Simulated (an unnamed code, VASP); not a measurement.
Al3Au in VASP and in the unnamed code

```
Al Au
1.0
     2.90346    0.00000    0.00000
     0.00000    2.90346    0.00000
     0.00000    0.00000    7.67926
Al Au
3 1
Direct
  0.00000 0.00000 0.50000
  0.50000 0.50000 0.24768
  0.50000 0.50000 0.75232
  0.00000 0.00000 0.00000
```

Alike in both runs: task relaxation of cell and atoms; functional r2SCAN; k mesh 14 × 14 × 6; occupations gaussian, width 0.1 eV; no spin polarisation.

|  | VASP | unnamed code |
| --- | --- | --- |
| version | VASP 6.6.1 | unnamed code |
| potentials or method | VASP PAW PBE potentials, release 64 (Al, Au) | scalar-relativistic, plane waves, PAW |
| plane-wave cutoff (eV) | 600 | 500 |
| valence electrons in the cell | 20 | 28 |

|  | VASP | unnamed code | unnamed code less VASP |
| --- | --- | --- | --- |
| gap on the k mesh at the Fermi level, each at its own relaxed structure (eV) | none | none | - |
| relaxed volume (Å³/atom) | 16.21 | 16.25 | +0.037 |
| relaxed length of the cell vector where the two differ most in proportion (Å) | 7.810 | 7.819 | +0.0091 |

VASP's potentials were made for PBE, not for r2SCAN. A gap of «none» marks a metal or a gap that the smearing closes. VASP's potentials hold 20 valence electrons a cell and the unnamed code's 28, so a difference there can come from the potentials and not from the codes.

Neither program's run includes spin-orbit coupling.

Time and hardware:

- unnamed code: 71 s of wall time on 2 threads of an Arm Neoverse V1, started by `dft run input.yaml --threads 2 --pin off --max-ram 5120MiB --backend cpu --events-out ev --progress --plain --runs-dir out`.

Each run was timed once on a host shared with other jobs, which can slow it. The unnamed code's time covers its whole relaxation, of 6 steps. The unnamed code was a development build.
